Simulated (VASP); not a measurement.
Input of a VASP 6.6.1 run:

File POSCAR:

```
LiBr
1.0
    0.0000000000      2.8491476453      2.8491476453
    2.8491476453      0.0000000000      2.8491476453
    2.8491476453      2.8491476453      0.0000000000
Li Br
1 1
Direct
    0.0000000000      0.0000000000      0.0000000000
    0.5000000000      0.5000000000      0.5000000000
```

The input INCAR.step1:

```
SYSTEM = LiBr
PREC = Accurate ; ENCUT = 650
EDIFF = 1E-5 ; ISMEAR = 0
SIGMA = 0.01 ; LREAL = .FALSE.
LASPH = .TRUE. ; NELM = 120
ALGO = Normal ; ISIF = 2
LWAVE = .TRUE. ; LCHARG = .FALSE.
NBANDS = 12 ; GGA = PE
GGA_COMPAT = .FALSE.
```

Contents of INCAR.step2:

```
SYSTEM = LiBr
PREC = Accurate ; ENCUT = 650
EDIFF = 1E-6 ; ISMEAR = 0
SIGMA = 0.01 ; LREAL = .FALSE.
LASPH = .TRUE. ; NELM = 120
ALGO = Normal ; ISIF = 2
LWAVE = .FALSE. ; LCHARG = .FALSE.
GGA = PE ; LHFCALC = .TRUE.
HFSCREEN = 0.2079 ; PRECFOCK = Normal
NBANDS = 12 ; ISTART = 1
GGA_COMPAT = .FALSE.
```

The input KPOINTS:

```
Automatic mesh
0
G
  6 6 6
  0 0 0
```

Potentials or basis: VASP PAW PBE potentials, release 64 (Li_sv, Br).

Launch:

```bash
$ cat potpaw_PBE.64/Li_sv/POTCAR potpaw_PBE.64/Br/POTCAR > POTCAR
$ cp INCAR.step1 INCAR
$ mpirun -np 1 vasp_std > vasp.out
$ cp INCAR.step2 INCAR
$ mpirun -np 1 vasp_std > vasp.out
```

**Question.** Estimate the pressure.

**Answer.** -2.6 GPa.

**Question.** What does it give for the band gap on the k mesh?

**Answer.** 5.70 eV.

Caveat: the cell differs from its parent crystal (strain +4.0%); the PAW data sets were made with another functional, which shifts forces and pressure a little.

Cost: a run of the HSE06 single point behind this (2 atoms in its input) took 41 min of wall time on one MPI rank of Intel Xeon Platinum 8259CL (Skylake/Cascade Lake). The host was shared with other jobs, which can slow a run.
